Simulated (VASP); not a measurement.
# Be2S3 (Pmmm) in VASP: single point with PBE

Aim: the single point of Be2S3 with PBE.

All numbers are computed with VASP 6.6.1; they aren't measurements. Logs are shortened: lines on timing, memory, paths and dates and some standing lists are left out, and cuts for length are marked.

### 1 The cell of the first run

Symmetry: Pmmm, No. 47, orthorhombic system. The conventional cell has a = 4.257 Å, b = 4.468 Å, c = 4.684 Å, α = 90.00°, β = 90.00°, γ = 90.00°. Within 2.8 Å of Be (site symmetry mmm) lie 2 Be at 2.13 Å. Be (site symmetry mmm) has 2 Be at 2.13 Å and 4 S at 2.23 to 2.34 Å within 2.8 Å. Within 3.0 Å of S (site symmetry mmm) lie 2 S at 2.23 Å and 2 Be at 2.34 Å. Within 3.1 Å of S (site symmetry mmm) lie 6 Be at 2.23 to 3.09 Å and 2 S at 2.34 Å. S (site symmetry mmm) has 4 S at 2.23 to 2.34 Å within 3.0 Å.

The cell was generated, and may not be a known phase.

### 2 Single point, PBE

The input, INCAR:

```
PREC     = Accurate       # precision mode
ENCUT    = 600            # plane-wave cutoff, eV
EDIFF    = 1E-6           # SCF threshold, eV
ISMEAR   = 0              # smearing method
SIGMA    = 0.2            # smearing width, eV
LREAL    = F              # projectors in reciprocal space
LASPH    = T              # aspherical terms in the spheres
NELM     = 120            # most SCF steps
ALGO     = Normal         # electronic algorithm
ISIF     = 2              # what is computed and relaxed
LWAVE    = F              # write WAVECAR
LCHARG   = F              # write CHGCAR
GGA      = PE             # functional
NBANDS   = 19             # bands
GGA_COMPAT= F
```

The input, KPOINTS:

```
regular mesh
0
Gamma
  4 3 3
```

The input, POSCAR:

```
Be2S3
1.0
    4.6842700539      0.0000000000      0.0000000000
    0.0000000000      4.2570404853      0.0000000000
    0.0000000000      0.0000000000      4.4679426335
Be S
2 3
Direct
    0.5000000000      0.5000000000      0.5000000000
    0.5000000000      0.0000000000      0.5000000000
    0.0000000000      0.0000000000      0.5000000000
    0.5000000000      0.0000000000      0.0000000000
    0.0000000000      0.0000000000      0.0000000000
```

Potentials or basis: VASP PAW PBE potentials, release 64 (Be, S).

Run with:

```console
$ cat potpaw_PBE.64/Be/POTCAR potpaw_PBE.64/S/POTCAR > POTCAR
$ mpirun -np 1 vasp_std > vasp.out
```

OUTCAR:

```text
PREC = Accurate
   ENCUT = 600
   EDIFF = 1E-6
   ISMEAR = 0
   LREAL = F
   LASPH = T
   NELM = 120
   ISIF = 2
   GGA = PE

 ion  position               nearest neighbor table
   1  0.500  0.500  0.500-   2 2.13   2 2.13
   2  0.500  0.000  0.500-   1 2.13   1 2.13   4 2.23   4 2.23   3 2.34   3 2.34
   3  0.000  0.000  0.500-   5 2.23   5 2.23   2 2.34   2 2.34
   4  0.500  0.000  0.000-   2 2.23   2 2.23   5 2.34   5 2.34
   5  0.000  0.000  0.000-   3 2.23   3 2.23   4 2.34   4 2.34

  LATTYP: Found a simple orthorhombic cell.
 ALAT       =     4.2570404853
 B/A-ratio  =     1.0495419644
 C/A-ratio  =     1.1003583523

  Lattice vectors:

 A1 = (   0.0000000000,   4.2570404853,   0.0000000000)
 A2 = (   0.0000000000,   0.0000000000,   4.4679426335)
 A3 = (   4.6842700539,   0.0000000000,   0.0000000000)

Analysis of symmetry for initial positions (statically):
=====================================================================
 Subroutine PRICEL returns:
 Original cell was already a primitive cell.

 Routine SETGRP: Setting up the symmetry group for a
 simple orthorhombic supercell.

 Subroutine GETGRP returns: Found  8 space group operations
 (whereof  8 operations were pure point group operations)
 out of a pool of  8 trial point group operations.

The static configuration has the point symmetry D_2h.

Analysis of symmetry for dynamics (positions and initial velocities):
=====================================================================
 Subroutine PRICEL returns:
 Original cell was already a primitive cell.

 Routine SETGRP: Setting up the symmetry group for a
 simple orthorhombic supercell.

 Subroutine GETGRP returns: Found  8 space group operations
 (whereof  8 operations were pure point group operations)
 out of a pool of  8 trial point group operations.

The dynamic configuration has the point symmetry D_2h.

 Subroutine INISYM returns: Found  8 space group operations
 (whereof  8 operations are pure point group operations),
 and found     1 'primitive' translations

----------------------------------------------------------------------------------------

                                     Primitive cell

  volume of cell :      89.0958

  direct lattice vectors                    reciprocal lattice vectors
     4.684270054  0.000000000  0.000000000     0.213480433  0.000000000  0.000000000
     0.000000000  4.257040485  0.000000000     0.000000000  0.234904978  0.000000000
     0.000000000  0.000000000  4.467942633     0.000000000  0.000000000  0.223816661

  length of vectors
     4.684270054  4.257040485  4.467942633     0.213480433  0.234904978  0.223816661

  position of ions in fractional coordinates (direct lattice)
     0.500000000  0.500000000  0.500000000
     0.500000000  0.000000000  0.500000000
     0.000000000  0.000000000  0.500000000
     0.500000000  0.000000000  0.000000000
     0.000000000  0.000000000  0.000000000

  ion indices of the primitive-cell ions
   primitive index   ion index
                 1           1
                 2           2
                 3           3
                 4           4
                 5           5

----------------------------------------------------------------------------------------

 KPOINTS: regular mesh

Automatic generation of k-mesh.
 Grid dimensions read from file:
 generate k-points for:    4    3    3

 Generating k-lattice:

  Cartesian coordinates                     Fractional coordinates (reciprocal lattice)
     0.053370108  0.000000000  0.000000000     0.250000000  0.000000000  0.000000000
     0.000000000  0.078301659  0.000000000     0.000000000  0.333333333  0.000000000
     0.000000000  0.000000000  0.074605554     0.000000000  0.000000000  0.333333333

  Length of vectors
     0.053370108  0.078301659  0.074605554

  Shift w.r.t. Gamma in fractional coordinates (k-lattice)
     0.000000000  0.000000000  0.000000000

 Subroutine IBZKPT returns following result:
 ===========================================

 Found     12 irreducible k-points:

 Following reciprocal coordinates:
            Coordinates               Weight
  0.000000  0.000000  0.000000      1.000000
  0.250000  0.000000  0.000000      2.000000
  0.500000  0.000000  0.000000      1.000000
  0.000000  0.333333  0.000000      2.000000
  0.250000  0.333333  0.000000      4.000000
  0.500000  0.333333  0.000000      2.000000
  0.000000  0.000000  0.333333      2.000000
  0.250000  0.000000  0.333333      4.000000
  0.500000  0.000000  0.333333      2.000000
  0.000000  0.333333  0.333333      4.000000
  0.250000  0.333333  0.333333      8.000000
  0.500000  0.333333  0.333333      4.000000
   k-points           NKPTS =     12   k-points in BZ     NKDIM =     12   number of bands    NBANDS=     19
   number of dos      NEDOS =    301   number of ions     NIONS =      5
   total plane-waves  NPLWV =  51840
   dimension x,y,z NGX =    40 NGY =   36 NGZ =   36
   dimension x,y,z NGXF=    80 NGYF=   72 NGZF=   72
   ions per type =               2   3
   NGX,Y,Z   is equivalent  to a cutoff of  14.20, 14.06, 13.40 a.u.
   NGXF,Y,Z  is equivalent  to a cutoff of  28.39, 28.12, 26.79 a.u.
 SYSTEM =  unknown system
   PREC   = accura    normal or accurate (medium, high low for compatibility)
   ISTART =      0    job   : 0-new  1-cont  2-samecut
   ICHARG =      2    charge: 1-file 2-atom 10-const
   ISPIN  =      1    spin polarized calculation?
   LNONCOLLINEAR =      F non collinear calculations
   LSORBIT =      F    spin-orbit coupling
   LASPH  =      T    aspherical Exc in radial PAW
   ENCUT  =  600.0 eV  44.10 Ry    6.64 a.u.   9.36  8.50  8.92*2*pi/ulx,y,z
   NELM   =    120;   NELMIN=  2; NELMDL= -5     # of ELM steps
   EDIFF  = 0.1E-05   stopping-criterion for ELM
   LREAL  =      F    real-space projection
   EDIFFG = 0.1E-04   stopping-criterion for IOM
   NSW    =      0    number of steps for IOM
   IBRION =     -1    ionic relax: 0-MD 1-quasi-New 2-CG
   NFREE  =      0    steps in history (QN), initial steepest desc. (CG)
   ISIF   =      2    stress and relaxation
   ISYM   =      2    0-nonsym 1-usesym 2-fastsym
   POTIM  = 0.5000    time-step for ionic-motion
   TEBEG  =    0.0;   TEEND  =   0.0 temperature during run
   PSTRESS=    0.0 pullay stress
   NELECT =      22.0000    total number of electrons
   NUPDOWN=      -1.0000    fix difference up-down
   EMIN   =  10.00;   EMAX   =-10.00  energy-range for DOS
   EFERMI =   0.00;   METHOD = LEGACY
   ISMEAR =     0;   SIGMA  =   0.20  broadening in eV -4-tet -1-fermi 0-gaus
   EFERMI_NEDOS =   21; number of points for ismear=-14 and -15
   IALGO  =     38    algorithm
   IMIX   =      4    mixing-type and parameters
     AMIX     =   0.40;   BMIX     =  1.00
     AMIX_MAG =   1.60;   BMIX_MAG =  1.00
  volume/ion in A,a.u.               =      17.82       120.25
  Fermi-wavevector in a.u.,A,eV,Ry     =   1.027062  1.940866 14.352190  1.054856
  Thomas-Fermi vector in A             =   2.160987
   LORBIT       =      0    0 simple, 1 ext, 2 COOP (PROOUT), +10 PAW based schemes
   GGA     = PE    functional components
   LHFCALC =     F    Hartree Fock is set to
   AEXX    =    0.0000 exact exchange contribution
   IVDW    =     0    specifies the selected vdW correction
   LEPSILON=     F    determine dielectric tensor
   LRPA    =     F    only Hartree local field effects (RPA)
 non-spin polarized calculation
 Gauss-broadening in eV      SIGMA  =   0.20
  energy-cutoff  :      600.00
  volume of cell :       89.10
 maximum number of plane-waves:      2992
 NGX is ok and might be reduce to    40

 number of electron      22.0000001 magnetization

 Free energy of the ion-electron system (eV)
  ---------------------------------------------------
  ext. energy  EPLUGINS =         0.00000000
  ---------------------------------------------------
  free energy    TOTEN  =       -17.39905025 eV

  energy without entropy =      -17.37703475  energy(sigma->0) =      -17.38804250

 E-fermi :   4.4059     XC(G=0):  -9.0786

 val. band max:        4.3881197508   @ k =   0.5000   0.3333   0.0000
 cond. band min:       4.5351295716   @ k =   0.0000   0.3333   0.3333
 fundamental gap:      0.1470098208
 Fermi energy:         4.4058756270

 k-point     1 :       0.0000    0.0000    0.0000
  band No.  band energies     occupation
      1     -12.4688      2.00000
      2      -8.3997      2.00000
      3      -5.5759      2.00000
      4      -4.1244      2.00000
      5      -3.7249      2.00000
      6      -0.7660      2.00000
[... 11 lines left out ...]
     18      10.1811      0.00000
     19      10.3301      0.00000

 k-point     2 :       0.2500    0.0000    0.0000
  band No.  band energies     occupation
      1     -12.2217      2.00000
      2      -9.0583      2.00000
      3      -6.1621      2.00000
      4      -3.9501      2.00000
      5      -1.8190      2.00000
      6      -0.4435      2.00000
[... 11 lines left out ...]
     18      10.6788      0.00000
     19      11.4288      0.00000

 k-point     3 :       0.5000    0.0000    0.0000
  band No.  band energies     occupation
      1     -11.8678      2.00000
      2      -9.7912      2.00000
      3      -6.3247      2.00000
      4      -3.7340      2.00000
      5      -0.9752      2.00000
      6      -0.9008      2.00000
[... 11 lines left out ...]
     18      11.3660      0.00000
     19      11.3896      0.00000

 k-point     4 :       0.0000    0.3333    0.0000
  band No.  band energies     occupation
      1     -12.4077      2.00000
      2      -8.3477      2.00000
      3      -5.4989      2.00000
      4      -4.0651      2.00000
      5      -3.6442      2.00000
      6      -1.8672      2.00000
[... 11 lines left out ...]
     18      11.2836      0.00000
     19      11.5572      0.00000

 k-point     5 :       0.2500    0.3333    0.0000
  band No.  band energies     occupation
      1     -12.1630      2.00000
      2      -8.9937      2.00000
      3      -6.1004      2.00000
      4      -3.8989      2.00000
      5      -1.7268      2.00000
      6      -1.5262      2.00000
[... 11 lines left out ...]
     18      10.7599      0.00000
     19      11.4140      0.00000

 k-point     6 :       0.5000    0.3333    0.0000
  band No.  band energies     occupation
      1     -11.8147      2.00000
      2      -9.7150      2.00000
      3      -6.2731      2.00000
      4      -3.6959      2.00000
      5      -0.8282      2.00000
      6      -0.7337      2.00000
[... 11 lines left out ...]
     18      10.9717      0.00000
     19      11.4041      0.00000

 k-point     7 :       0.0000    0.0000    0.3333
  band No.  band energies     occupation
      1     -11.8615      2.00000
      2      -9.5457      2.00000
      3      -6.9463      2.00000
      4      -3.2643      2.00000
      5      -1.2207      2.00000
      6      -0.4462      2.00000
[... 11 lines left out ...]
     18      10.9144      0.00000
     19      10.9878      0.00000

 k-point     8 :       0.2500    0.0000    0.3333
  band No.  band energies     occupation
      1     -11.5743      2.00000
      2      -9.5336      2.00000
      3      -8.0962      2.00000
      4      -2.5761      2.00000
      5      -1.3330      2.00000
      6       0.2132      2.00000
[... 11 lines left out ...]
     18      10.8725      0.00000
     19      11.4134      0.00000

 k-point     9 :       0.5000    0.0000    0.3333
  band No.  band energies     occupation
      1     -11.1217      2.00000
      2      -9.6843      2.00000
      3      -8.9163      2.00000
      4      -3.1440      2.00000
      5       0.0239      2.00000
      6       0.9032      2.00000
[... 11 lines left out ...]
     18       9.0723      0.00000
     19      10.6388      0.00000

 k-point    10 :       0.0000    0.3333    0.3333
  band No.  band energies     occupation
      1     -11.8024      2.00000
      2      -9.4855      2.00000
      3      -6.8878      2.00000
      4      -3.2014      2.00000
      5      -1.2357      2.00000
      6      -0.9319      2.00000
[... 11 lines left out ...]
     18      10.4025      0.00000
     19      11.2217      0.00000

 k-point    11 :       0.2500    0.3333    0.3333
  band No.  band energies     occupation
      1     -11.5170      2.00000
      2      -9.4735      2.00000
      3      -8.0365      2.00000
      4      -2.3628      2.00000
      5      -1.2797      2.00000
      6      -0.8070      2.00000
[... 11 lines left out ...]
     18      10.9268      0.00000
     19      11.5299      0.00000

 k-point    12 :       0.5000    0.3333    0.3333
  band No.  band energies     occupation
      1     -11.0697      2.00000
      2      -9.6137      2.00000
      3      -8.8642      2.00000
      4      -2.9161      2.00000
      5       0.0497      2.00000
      6       0.0911      2.00000
[... 11 lines left out ...]
     18       9.8601      0.00000
     19      12.0005      0.00000

------------------------ aborting loop because EDIFF is reached ----------------------------------------

  FORCE on cell =-STRESS in cart. coord.  units (eV):
  Direction    XX          YY          ZZ          XY          YZ          ZX
  --------------------------------------------------------------------------------------
  -------------------------------------------------------------------------------------
  Total        0.1093189     -0.0405373     -0.1752779      0.0000000      0.0000000      0.0000000
  in kB        1.9658415     -0.7289678     -3.1519583      0.0000000      0.0000000      0.0000000
  external PRESSURE =      -0.6383615 kB  Pullay stress =       0.0000000 kB

 VOLUME and BASIS-vectors are now :
 -----------------------------------------------------------------------------
  energy-cutoff  :      600.00
  volume of cell :       89.10
      direct lattice vectors                 reciprocal lattice vectors
     4.684270054  0.000000000  0.000000000     0.213480433  0.000000000  0.000000000
     0.000000000  4.257040485  0.000000000     0.000000000  0.234904978  0.000000000
     0.000000000  0.000000000  4.467942633     0.000000000  0.000000000  0.223816661

 POSITION                                       TOTAL-FORCE (eV/Angst)
 -----------------------------------------------------------------------------------
      2.34214      2.12852      2.23397         0.000000      0.000000      0.000000
      2.34214      0.00000      2.23397         0.000000      0.000000      0.000000
      0.00000      0.00000      2.23397         0.000000      0.000000      0.000000
      2.34214      0.00000      0.00000         0.000000      0.000000      0.000000
      0.00000      0.00000      0.00000         0.000000      0.000000      0.000000
 -----------------------------------------------------------------------------------
    total drift:                                0.000000      0.000000     -0.000000

  FREE ENERGIE OF THE ION-ELECTRON SYSTEM (eV)
  ---------------------------------------------------
  free  energy   TOTEN  =       -17.3990502520 eV

  energy  without entropy=      -17.3770347497  energy(sigma->0) =      -17.38804250
```

It took 25 s on 1 thread of Intel Xeon 8481C, shared host; peak memory 0.22 GiB.

Results:

```yaml
Free_energy: -17.3991 eV
Pressure: -0.1 GPa
Band_gap_on_the_k_mesh: zero (bands 11 and 12 overlap by 1.85 eV)
```

Stress tensor (GPa, compression positive):
```
 0.20  0.00  0.00
 0.00 -0.07  0.00
 0.00  0.00 -0.32
```

Caveat: the k points lie up to 0.49 Å⁻¹ apart, too coarse for converged energies and pressures of a metal.

The gap in the log of VASP goes by the Fermi energy; the results here count the filled bands.